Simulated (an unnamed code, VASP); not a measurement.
**SnH5 in VASP and in the unnamed code**

The input INCAR:

```
SYSTEM = SnH5
  PREC = Accurate
  ENCUT = 600
  EDIFF = 1E-7
  ISMEAR = 0
  SIGMA = 0.1
  LREAL = .FALSE.
  LASPH = .TRUE.
  NELM = 80
  ALGO = Normal
  ISIF = 3
  LWAVE = .FALSE.
  LCHARG = .FALSE.
  GGA = PE
  IBRION = 2
  NSW = 90
  EDIFFG = -0.04
```

KPOINTS

```
Automatic mesh
0
G
  6 6 4
  0 0 0
```

File POSCAR:

```
SnH5
1.0
    3.9052391200      0.0000000000      0.0000000000
   -1.9526195600      3.3820362800      0.0000000000
    0.0000000000      0.0000000000      5.4929249900
Sn H
1 5
Direct
    0.6666666700      0.3333333300      0.0000000000
    0.0000000000      0.0000000000      0.0000000000
    0.0000000000      0.0000000000      0.2040403000
    0.0000000000      0.0000000000      0.7959597000
    0.0000000000      0.0000000000      0.6219513200
    0.0000000000      0.0000000000      0.3780486800
```

Input for the unnamed code:

```yaml
crystal:
  lattice:
    - [3.90523912, 0.0, 0.0]
    - [-1.95261956, 3.38203628, 0.0]
    - [0.0, 0.0, 5.49292499]
  atoms:
    - { symbol: Sn, position: [0.66666667, 0.33333333, 0.0] }
    - { symbol: H, position: [0.0, 0.0, 0.0] }
    - { symbol: H, position: [0.0, 0.0, 0.2040403] }
    - { symbol: H, position: [0.0, 0.0, 0.7959597] }
    - { symbol: H, position: [0.0, 0.0, 0.62195132] }
    - { symbol: H, position: [0.0, 0.0, 0.37804868] }
basis:
  ecutwfc: 420
kpoints:
  mp_grid: { grid: [6, 6, 4] }
hamiltonian:
  xc: pbe
scf:
  occupations: { method: gaussian, width: 0.1 }
  lower_state_search: "off"
output:
  forces: true
  stress: true
  eigenvalues: true
relax:
  adjacent_minimum: "off"
  f_tol: 0.04
  max_steps: 70
  cell: { stress_tol: 0.4 }
```

Alike in both runs: task relaxation of cell and atoms; functional PBE; k mesh 6 × 6 × 4; occupations gaussian, width 0.1 eV; no spin polarisation.

```csv
,VASP,unnamed code
version,VASP 6.6.1,unnamed code
potentials or method,"VASP PAW PBE potentials, release 64 (Sn_d, H), cutoff 600 eV","scalar-relativistic, plane waves, PAW"
valence electrons in the cell,19,19
```

The unnamed code gave:

| Property | Result |
| --- | --- |
| gap on the k mesh at the Fermi level, each at its own relaxed structure (eV) | none |
| relaxed volume (Å³/atom) | 19.64 |
| relaxed length of the cell vector where the two differ most in proportion (Å) | 10.596 |

What did VASP give for the same quantities?

gap on the k mesh at the Fermi level, each at its own relaxed structure (eV): none; relaxed volume (Å³/atom): 15.96; relaxed length of the cell vector where the two differ most in proportion (Å): 8.649.

A gap of «none» marks a metal or a gap that the smearing closes. One of these differences is far larger than is usual between the two programs; its cause wasn't traced.

Noted on VASP's run: the volume moved by over 15 %.

Cost of the runs:

- unnamed code: 276 s of wall time on 1 thread of an Intel Xeon at 2.5 GHz (Skylake/Cascade Lake), started by `dft run input.yaml --threads 1 --pin off --max-ram 2560MiB --backend cpu --events-out ev --progress --plain --runs-dir out`.

Each run was timed once on a host shared with other jobs, which can slow it. The unnamed code's time covers its whole relaxation, of 32 steps. The unnamed code was a development build. These times show the scale of the cost.
